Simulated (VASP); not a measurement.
# NbAs (anti NiAs type) (P6_3/mmc) in VASP: relaxation of cell and atoms with PBE

Aim: the relaxation of cell and atoms of NbAs (anti NiAs type) with PBE.

Everything below comes from runs of VASP 6.6.1. Logs are shortened: lines on timing, memory, paths and dates and some standing lists are left out, and cuts for length are marked.

### 1 The cell of the first run

Symmetry: P6_3/mmc, No. 194, hexagonal system. The conventional cell has a = 3.673 Å, b = 3.673 Å, c = 5.693 Å, α = 90.00°, β = 90.00°, γ = 120.00°. Within 3.4 Å of As (site symmetry -3m) lie 6 Nb at 2.55 Å and 2 As at 2.85 Å. Nb (site symmetry -6m2) has 6 As at 2.55 Å within 3.4 Å.

### 2 Relaxation of cell and atoms, PBE, target pressure 17 GPa, at which the enthalpy is minimised

INCAR reads:

```
SYSTEM = NbAs
ALGO = Normal
EDIFF = 1E-6
EDIFFG = -0.005
ENCUT = 600
GGA = PE
IBRION = 2
ISIF = 3
ISMEAR = -1
LASPH = .TRUE.
LCHARG = .FALSE.
LREAL = .FALSE.
LWAVE = .FALSE.
NELM = 100
NSW = 60
PREC = Accurate
PSTRESS = 170.0
SIGMA = 0.05
```

KPOINTS reads:

```
k-points
0
G
  10 10 6
  0 0 0
```

POSCAR reads:

```
NbAs
1.0
    3.6726330841      0.0000000000      0.0000000000
   -1.8363165420      3.1805935496      0.0000000000
    0.0000000000      0.0000000000      5.6925812803
As Nb
2 2
Direct
    0.0000000000      0.0000000000      0.0000000000
    0.0000000000      0.0000000000      0.5000000000
    0.3333333333      0.6666666667      0.2500000000
    0.6666666667      0.3333333333      0.7500000000
```

Potentials or basis: VASP PAW PBE potentials, release 64 (As, Nb_sv).

Launch:

```
cat potpaw_PBE.64/As/POTCAR potpaw_PBE.64/Nb_sv/POTCAR > POTCAR
mpirun -np 1 vasp_std > vasp.out
```

OUTCAR:

```text
SYSTEM = NbAs
   EDIFF = 1E-6
   EDIFFG = -0.005
   ENCUT = 600
   GGA = PE
   IBRION = 2
   ISIF = 3
   ISMEAR = -1
   LASPH = .TRUE.
   LREAL = .FALSE.
   NELM = 100
   NSW = 60
   PREC = Accurate
   PSTRESS = 170.0

 ion  position               nearest neighbor table
   1  0.000  0.000  0.000-   3 2.55   4 2.55   3 2.55   4 2.55   4 2.55   3 2.55   2 2.85   2 2.85

   2  0.000  0.000  0.500-   3 2.55   4 2.55   3 2.55   4 2.55   4 2.55   3 2.55   1 2.85   1 2.85

   3  0.333  0.667  0.250-   1 2.55   2 2.55   1 2.55   2 2.55   1 2.55   2 2.55
   4  0.667  0.333  0.750-   1 2.55   2 2.55   1 2.55   2 2.55   1 2.55   2 2.55

  LATTYP: Found a hexagonal cell.
 ALAT       =     3.6726330841
 C/A-ratio  =     1.5500000000

  Lattice vectors:

 A1 = (   3.6726330841,   0.0000000000,   0.0000000000)
 A2 = (  -1.8363165420,   3.1805935496,   0.0000000000)
 A3 = (   0.0000000000,   0.0000000000,   5.6925812803)

Analysis of symmetry for initial positions (statically):
=====================================================================
 Subroutine PRICEL returns:
 Original cell was already a primitive cell.

 Routine SETGRP: Setting up the symmetry group for a
 hexagonal supercell.

 Subroutine GETGRP returns: Found 24 space group operations
 (whereof 12 operations were pure point group operations)
 out of a pool of 24 trial point group operations.

The static configuration has the point symmetry D_3d.
 The point group associated with its full space group is D_6h.

Analysis of symmetry for dynamics (positions and initial velocities):
=====================================================================
 Subroutine PRICEL returns:
 Original cell was already a primitive cell.

 Routine SETGRP: Setting up the symmetry group for a
 hexagonal supercell.

 Subroutine GETGRP returns: Found 24 space group operations
 (whereof 12 operations were pure point group operations)
 out of a pool of 24 trial point group operations.

The dynamic configuration has the point symmetry D_3d.
 The point group associated with its full space group is D_6h.

 Subroutine INISYM returns: Found 24 space group operations
 (whereof 12 operations are pure point group operations),
 and found     1 'primitive' translations

----------------------------------------------------------------------------------------

                                     Primitive cell

  volume of cell :      66.4959

  direct lattice vectors                    reciprocal lattice vectors
     3.672633084  0.000000000  0.000000000     0.272284211  0.157203362  0.000000000
    -1.836316542  3.180593550  0.000000000     0.000000000  0.314406725  0.000000000
     0.000000000  0.000000000  5.692581280     0.000000000  0.000000000  0.175667233

  length of vectors
     3.672633084  3.672633084  5.692581280     0.314406725  0.314406725  0.175667233

  position of ions in fractional coordinates (direct lattice)
     0.000000000  0.000000000  0.000000000
     0.000000000  0.000000000  0.500000000
     0.333333333  0.666666667  0.250000000
     0.666666667  0.333333333  0.750000000

  ion indices of the primitive-cell ions
   primitive index   ion index
                 1           1
                 2           2
                 3           3
                 4           4

----------------------------------------------------------------------------------------

 KPOINTS: k-points

Automatic generation of k-mesh.
 Grid dimensions read from file:
 generate k-points for:   10   10    6

 Generating k-lattice:

  Cartesian coordinates                     Fractional coordinates (reciprocal lattice)
     0.027228421  0.015720336  0.000000000     0.100000000  0.000000000  0.000000000
     0.000000000  0.031440672  0.000000000     0.000000000  0.100000000  0.000000000
     0.000000000  0.000000000  0.029277872     0.000000000  0.000000000  0.166666667

  Length of vectors
     0.031440672  0.031440672  0.029277872

  Shift w.r.t. Gamma in fractional coordinates (k-lattice)
     0.000000000  0.000000000  0.000000000

 Subroutine IBZKPT returns following result:
 ===========================================

 Found     56 irreducible k-points:

 Following reciprocal coordinates:
            Coordinates               Weight
  0.000000  0.000000  0.000000      1.000000
  0.100000 -0.000000  0.000000      6.000000
  0.200000 -0.000000  0.000000      6.000000
  0.300000  0.000000  0.000000      6.000000
  0.400000  0.000000  0.000000      6.000000
  0.500000 -0.000000  0.000000      3.000000
[... 16 lines left out ...]
  0.300000  0.100000  0.166667     24.000000
  0.400000  0.100000  0.166667     24.000000
 [... further k-points ...]
   k-points           NKPTS =     56   k-points in BZ     NKDIM =     56   number of bands    NBANDS=     22
   number of dos      NEDOS =    301   number of ions     NIONS =      4
   total plane-waves  NPLWV =  43200
   dimension x,y,z NGX =    30 NGY =   30 NGZ =   48
   dimension x,y,z NGXF=    60 NGYF=   60 NGZF=   96
   ions per type =               2   2
   NGX,Y,Z   is equivalent  to a cutoff of  13.58, 13.58, 14.02 a.u.
   NGXF,Y,Z  is equivalent  to a cutoff of  27.16, 27.16, 28.04 a.u.
 SYSTEM =  NbAs
   PREC   = accura    normal or accurate (medium, high low for compatibility)
   ISTART =      0    job   : 0-new  1-cont  2-samecut
   ICHARG =      2    charge: 1-file 2-atom 10-const
   ISPIN  =      1    spin polarized calculation?
   LNONCOLLINEAR =      F non collinear calculations
   LSORBIT =      F    spin-orbit coupling
   LASPH  =      T    aspherical Exc in radial PAW
   ENCUT  =  600.0 eV  44.10 Ry    6.64 a.u.   7.34  7.34 11.37*2*pi/ulx,y,z
   NELM   =    100;   NELMIN=  2; NELMDL= -5     # of ELM steps
   EDIFF  = 0.1E-05   stopping-criterion for ELM
   LREAL  =      F    real-space projection
   EDIFFG = -.5E-02   stopping-criterion for IOM
   NSW    =     60    number of steps for IOM
   IBRION =      2    ionic relax: 0-MD 1-quasi-New 2-CG
   NFREE  =      1    steps in history (QN), initial steepest desc. (CG)
   ISIF   =      3    stress and relaxation
   ISYM   =      2    0-nonsym 1-usesym 2-fastsym
   POTIM  = 0.5000    time-step for ionic-motion
   TEBEG  =    0.0;   TEEND  =   0.0 temperature during run
   PSTRESS=  170.0 pullay stress
   NELECT =      36.0000    total number of electrons
   NUPDOWN=      -1.0000    fix difference up-down
   EMIN   =  10.00;   EMAX   =-10.00  energy-range for DOS
   EFERMI =   0.00;   METHOD = LEGACY
   ISMEAR =    -1;   SIGMA  =   0.05  broadening in eV -4-tet -1-fermi 0-gaus
   EFERMI_NEDOS =   21; number of points for ismear=-14 and -15
   IALGO  =     38    algorithm
   IMIX   =      4    mixing-type and parameters
     AMIX     =   0.40;   BMIX     =  1.00
     AMIX_MAG =   1.60;   BMIX_MAG =  1.00
  volume/ion in A,a.u.               =      16.62       112.18
  Fermi-wavevector in a.u.,A,eV,Ry     =   1.334271  2.521406 24.222164  1.780279
  Thomas-Fermi vector in A             =   2.463065
   LORBIT       =      0    0 simple, 1 ext, 2 COOP (PROOUT), +10 PAW based schemes
   GGA     = PE    functional components
   LHFCALC =     F    Hartree Fock is set to
   AEXX    =    0.0000 exact exchange contribution
   IVDW    =     0    specifies the selected vdW correction
   LEPSILON=     F    determine dielectric tensor
   LRPA    =     F    only Hartree local field effects (RPA)
 conjugate gradient relaxation of ions
 non-spin polarized calculation
  energy-cutoff  :      600.00
  volume of cell :       66.50
 maximum number of plane-waves:      2261
 NGX is ok and might be reduce to    30

--------------------------------------- Ionic step        1  -------------------------------------------

 number of electron      36.0000004 magnetization

 Free energy of the ion-electron system (eV)
  ---------------------------------------------------
  ext. energy  EPLUGINS =         0.00000000
  ---------------------------------------------------
  free energy    TOTEN  =       -30.03147066 eV

  energy without entropy =      -30.00173655  energy(sigma->0) =      -30.01660360

------------------------ aborting loop because EDIFF is reached ----------------------------------------

  FORCE on cell =-STRESS in cart. coord.  units (eV):
  Direction    XX          YY          ZZ          XY          YZ          ZX
  --------------------------------------------------------------------------------------
  -------------------------------------------------------------------------------------
  Total        5.3792162      5.3792162     12.3602131      0.0000000      0.0000000      0.0000000
  in kB      129.6088404    129.6088404    297.8115819      0.0000000      0.0000000      0.0000000
  external PRESSURE =      15.6764209 kB  Pullay stress =     170.0000000 kB
[... 103 lines left out ...]
  energy  without entropy=      -31.0754167048  energy(sigma->0) =      -31.08489668

  enthalpy is  TOTEN    =       -23.6384272181 eV   P V=        7.4559494406

 E-fermi :   9.9201     XC(G=0): -11.8204

 val. band max:        9.9170783721   @ k =   0.3000   0.3000   0.0000
 cond. band min:       9.9205756950   @ k =   0.4000   0.0000   0.0000
 fundamental gap:      0.0034973229
 Fermi energy:         9.9201031593

 k-point     1 :       0.0000    0.0000    0.0000
  band No.  band energies     occupation
      1     -45.4356      2.00000
      2     -45.4285      2.00000
      3     -21.7295      2.00000
      4     -21.5901      2.00000
      5     -21.3919      2.00000
      6     -21.3919      2.00000
[... 589 lines left out ...]
     21      11.8540      0.00000
     22      11.9459      0.00000

 [... further k-points ...]

[... ionic steps 4 to 12 ...]

--------------------------------------- Ionic step       13  -------------------------------------------

 number of electron      35.9999998 magnetization

------------------------ aborting loop because EDIFF is reached ----------------------------------------
[... 75 lines left out ...]
--------------------------------------- Ionic step       15  -------------------------------------------

 number of electron      35.9999998 magnetization

 Free energy of the ion-electron system (eV)
  ---------------------------------------------------
  ext. energy  EPLUGINS =         0.00000000
  ---------------------------------------------------
  free energy    TOTEN  =       -30.79070873 eV

  energy without entropy =      -30.77973328  energy(sigma->0) =      -30.78522100

 E-fermi :  10.7206     XC(G=0): -12.1771

 val. band max:       10.6905449818   @ k =   0.3000   0.3000   0.3333
 cond. band min:      10.7307084382   @ k =   0.1000  -0.0000   0.3333
 fundamental gap:      0.0401634564
 Fermi energy:        10.7206374993

 k-point     1 :       0.0000    0.0000    0.0000
  band No.  band energies     occupation
      1     -44.4358      2.00000
      2     -44.4294      2.00000
      3     -20.8086      2.00000
      4     -20.6614      2.00000
      5     -20.3211      2.00000
      6     -20.3211      2.00000
[... 589 lines left out ...]
     21      12.8788      0.00000
     22      13.1388      0.00000

 [... further k-points ...]

------------------------ aborting loop because EDIFF is reached ----------------------------------------

  FORCE on cell =-STRESS in cart. coord.  units (eV):
  Direction    XX          YY          ZZ          XY          YZ          ZX
  --------------------------------------------------------------------------------------
  -------------------------------------------------------------------------------------
  Total        6.9266904      6.9266904      6.9137798      0.0000000      0.0000000     -0.0000000
  in kB      170.1136202    170.1136202    169.7965479      0.0000000      0.0000000     -0.0000000
  external PRESSURE =       0.0079294 kB  Pullay stress =     170.0000000 kB
[... 23 lines left out ...]
  energy  without entropy=      -30.7797332828  energy(sigma->0) =      -30.78522100

  enthalpy is  TOTEN    =       -23.8686447116 eV   P V=        6.9220640137

 reached required accuracy - stopping structural energy minimisation
```

Wall time 18 min (1 thread of Intel Xeon Platinum 8488C (Sapphire Rapids), shared host); peak memory 0.27 GiB.

What came out:

```
Free energy                                                : -30.7907 eV
Relaxed volume                                             : 16.31 Å³/atom
Relaxed cell                                               : a = 3.288 Å, b = 3.288 Å, c = 6.967 Å, α = 90.00°, β = 90.00°, γ = 120.00°
Space group after relaxing (to 0.1 Å)                      : P6_3/mmc (No. 194)
Energy change on relaxing (the run minimises the enthalpy) : -189.8 meV/atom
Ionic steps                                                : 15
Pressure after relaxing                                    : 17.0 GPa
Band gap on the k mesh                                     : zero (bands 18 and 19 overlap by 0.84 eV)
```

The path:
| step | energy change (eV) | largest force (eV/Å) | pressure (GPa) | volume (Å³) |
| --- | --- | --- | --- | --- |
| 1 | 0.0000 | 0.0000 | 18.57 | 66.50 |
| 2 | -0.5260 | 0.0000 | 13.25 | 67.92 |
| 3 | -1.0629 | 0.0000 | 3.42 | 70.27 |
| 4 | -1.0183 | 0.0000 | 5.50 | 69.80 |
| 5 | -0.9782 | 0.0000 | 9.01 | 68.17 |
| 6 | -0.8524 | 0.0000 | 13.86 | 66.20 |
| 7 | -0.7866 | 0.0000 | 15.68 | 65.54 |
| 8 | -0.7974 | 0.0000 | 15.35 | 65.64 |
| 9 | -0.7817 | 0.0000 | 16.15 | 65.46 |
| 10 | -0.7644 | 0.0000 | 16.89 | 65.29 |
| 11 | -0.7655 | 0.0000 | 16.88 | 65.30 |
| 12 | -0.7670 | 0.0000 | 16.80 | 65.31 |
| 13 | -0.7662 | 0.0000 | 16.81 | 65.30 |
| 14 | -0.7626 | 0.0000 | 16.90 | 65.27 |
| 15 | -0.7592 | 0.0000 | 17.00 | 65.24 |

Final structure:
```yaml
crystal:
  lattice:
    - [3.28833, 0.00000, 0.00000]
    - [-1.64417, 2.84778, 0.00000]
    - [0.00000, 0.00000, 6.96651]
  atoms:
    - { symbol: As, position: [0.00000, 0.00000, 0.00000] }
    - { symbol: As, position: [0.00000, 0.00000, 0.50000] }
    - { symbol: Nb, position: [0.33333, 0.66667, 0.25000] }
    - { symbol: Nb, position: [0.66667, 0.33333, 0.75000] }
```

Levels at points of the mesh, in eV from the Fermi level:
| k point | band 15 | band 16 | band 17 | band 18 | band 19 | band 20 | band 21 | band 22 |
| --- | --- | --- | --- | --- | --- | --- | --- | --- |
| (0.00, 0.00, 0.00) | -1.07 | -0.83 | -0.83 | -0.66 | -0.66 | 0.21 | 0.21 | 0.40 |
| (0.50, 0.00, 0.00) | -2.90 | -2.36 | -0.40 | 0.02 | 0.53 | 1.14 | 1.80 | 2.66 |
| (0.00, 0.00, 0.50) | -1.83 | -1.83 | 0.07 | 0.07 | 0.39 | 0.39 | 0.39 | 0.39 |
| (0.50, 0.00, 0.50) | -2.41 | -2.41 | -1.04 | -1.04 | 2.29 | 2.29 | 2.46 | 2.46 |

Caveat: the cell is relaxed towards a set pressure, so the run minimises the enthalpy, not the energy; a cell axis changed by over 15 % at a fixed basis, so the end point is rough.

The gap in the log of VASP goes by the Fermi energy; the results here count the filled bands.